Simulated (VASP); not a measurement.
## LiTlS2: single point with PBEsol

The system is LiTlS2.

```
CELL_PARAMETERS angstrom
8.06314 0.00000 0.00000
0.00000 8.06314 0.00000
0.00000 0.00000 5.66927
ATOMIC_POSITIONS crystal
Li 0.98264 0.99531 0.98811
Li 0.01289 0.50131 0.01952
Li 0.48177 0.99923 0.97348
Li 0.49511 0.50268 0.02394
S 0.99512 0.23745 0.21855
S 0.23069 0.00688 0.76777
S 0.00614 0.74665 0.23324
S 0.26096 0.50434 0.76309
S 0.48660 0.25348 0.22711
S 0.75039 0.99296 0.75914
S 0.51187 0.76248 0.23681
S 0.75287 0.49493 0.79081
Tl 0.24762 0.25631 0.50176
Tl 0.25731 0.75146 0.49741
Tl 0.75478 0.26062 0.48980
Tl 0.75394 0.75256 0.50019
```

```
Program                : VASP 6.6.1
Task                   : single point
Functional             : PBEsol
Potentials or basis    : VASP PAW PBE potentials, release 64 (Li_sv, S, Tl_d)
Cutoff                 : 520 eV
k mesh                 : 2 × 2 × 2
Occupations            : fermi-dirac, width 0.039 eV
Spin                   : no spin polarisation
Dipole correction      : no
Further INCAR settings : LREAL = Auto; ALGO = Normal; EDIFF = 1e-06; NBANDS = 70
```

```json
{"Largest force": "1.025 eV/Å", "Band gap on the k mesh": "0.84 eV"}
```

Forces in eV/Å, atoms in the order of the input:
```
Li   0.213 -0.169  0.200
Li  -0.070 -0.195 -0.289
Li   0.313  0.132  0.166
Li   0.163  0.164 -0.205
S    0.350  0.325  0.101
S    0.135 -0.285 -0.067
S   -0.061  0.083 -0.117
S   -0.215  0.042  0.430
S    0.612 -0.245 -0.001
S   -0.504  0.864  0.224
S   -0.574 -0.148 -0.499
S    0.027  0.234 -0.511
Tl  -0.296 -0.246 -0.166
Tl  -0.033  0.380  0.048
Tl  -0.494 -0.185  0.345
Tl   0.434 -0.749  0.343
```

Levels at points of the mesh, in eV from the valence-band top:
| k point | band 54 | band 55 | band 56 | band 57 | band 58 | band 59 |
| --- | --- | --- | --- | --- | --- | --- |
| (0.00, 0.00, 0.00) | -0.23 | -0.02 | 0.00 | 0.84 | 2.07 | 2.55 |
| (0.50, 0.00, 0.00) | -0.78 | -0.21 | -0.14 | 2.03 | 2.07 | 2.64 |
| (0.00, 0.50, 0.00) | -0.73 | -0.21 | -0.09 | 1.99 | 2.04 | 2.62 |
| (0.50, 0.50, 0.00) | -0.82 | -0.80 | -0.70 | 2.47 | 2.67 | 2.71 |
| (0.00, 0.00, 0.50) | -0.54 | -0.53 | -0.44 | 1.19 | 1.36 | 2.45 |
| (0.50, 0.00, 0.50) | -0.73 | -0.63 | -0.59 | 2.03 | 2.08 | 2.74 |
| (0.00, 0.50, 0.50) | -0.72 | -0.60 | -0.51 | 2.00 | 2.05 | 2.72 |
| (0.50, 0.50, 0.50) | -0.51 | -0.47 | -0.42 | 2.48 | 2.66 | 2.70 |

Run time: 3.7 min on 1 thread of Intel(R) Xeon(R) 6975P-C (Granite Rapids), on a shared host, peak memory 0.44 GiB.

Caveat: the k points lie up to 0.55 Å⁻¹ apart; the atoms stand as in a frame of molecular dynamics; the PAW data sets were made with another functional, which shifts forces and pressure a little; spin-orbit coupling is left out, which moves the levels of the heavy elements. A k mesh can miss the band edges.
